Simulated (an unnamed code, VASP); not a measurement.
# Two plane-wave programs on CuI

```
Cu I
1.0
     0.00000    3.01203    2.93673
     3.01203    0.00000    2.93673
     3.01203    3.01203    0.00000
Cu I
1 1
Cartesian
  0.0000 0.0000 0.0000
  1.5060 1.5060 1.4684
```

Change from the starting cell: uniaxial_z strain -2.5%.

Alike in both runs: task single point; functional r2SCAN; k mesh 8 × 8 × 8; no spin polarisation.

|  | VASP | unnamed code |
| --- | --- | --- |
| version | VASP 6.6.1 | unnamed code |
| potentials or method | VASP PAW PBE potentials, release 64 (Cu, I) | plane waves, PAW |
| plane-wave cutoff (eV) | 520 | 500 |
| occupations | gaussian, width 0.01 eV | fixed |
| valence electrons in the cell | 18 | 36 |

```tsv
	VASP	unnamed code	unnamed code less VASP
gap on the k mesh at the Fermi level (eV)	1.72	1.72	-0.006
pressure (GPa)	1.1	1.1	+0.03
traceless stress, the component that is largest in VASP (GPa)	0.28	0.29	+0.005
```

VASP's potentials were made for PBE, not for r2SCAN. VASP's potentials hold 18 valence electrons a cell and the unnamed code's 36, so a difference there can come from the potentials and not from the codes.

Neither program's run includes spin-orbit coupling.

Run times:

- unnamed code: 5.2 s of wall time on 4 threads of an AMD EPYC 7R43 (Zen 3), started by `dft run input.yaml --threads 4 --pin off --max-ram 4608MiB --backend cpu --events-out ev --progress --plain --runs-dir out`.

Each time is that of a single run on a shared host, so it is rough. A time includes anything else that the run computed. The unnamed code was a development build.
